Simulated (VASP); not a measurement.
A run of VASP 6.6.1 is set up as follows.

The input INCAR:

```
SYSTEM = Tl
ALGO = Fast
EDIFF = 1E-6
ENCUT = 520
GGA = PE
ISIF = 2
ISMEAR = -1
LASPH = .TRUE.
LCHARG = .FALSE.
LREAL = .FALSE.
LWAVE = .FALSE.
NBANDS = 26
NELM = 60
PREC = Accurate
SIGMA = 0.05
```

Contents of KPOINTS:

```
k-points
0
G
  9 9 9
  0 0 0
```

POSCAR

```
Tl
1.0
    1.7810518452      1.0282907623      8.2404167867
   -1.7810518452      1.0282907623      8.2404167867
    0.0000000000     -2.0565815246      8.2404167867
Tl
3
Direct
    0.7790593400      0.7790593400      0.7790593400
    0.2209406600      0.2209406600      0.2209406600
    0.0000000000      0.0000000000      0.0000000000
```

Potentials or basis: VASP PAW PBE potentials, release 64 (Tl_d).

The run is started by

```console
$ cat potpaw_PBE.64/Tl_d/POTCAR > POTCAR
$ mpirun -np 1 vasp_std > vasp.out
```

(1) What does it give for the band gap on the k mesh?

(2) Predict the largest force.

(3) Predict the pressure.

Results:

(1) zero (an odd number of electrons rules out a gap without spin polarisation).

(2) 0.024 eV/Å.

(3) 1.2 GPa.

Caveat: spin-orbit coupling is left out, which moves the levels of the heavy elements.

The PBE single point behind this (3 atoms in its input) needed 25 min of wall time on one MPI rank of virtual AMD Turin. The host was shared, so the time is rough.
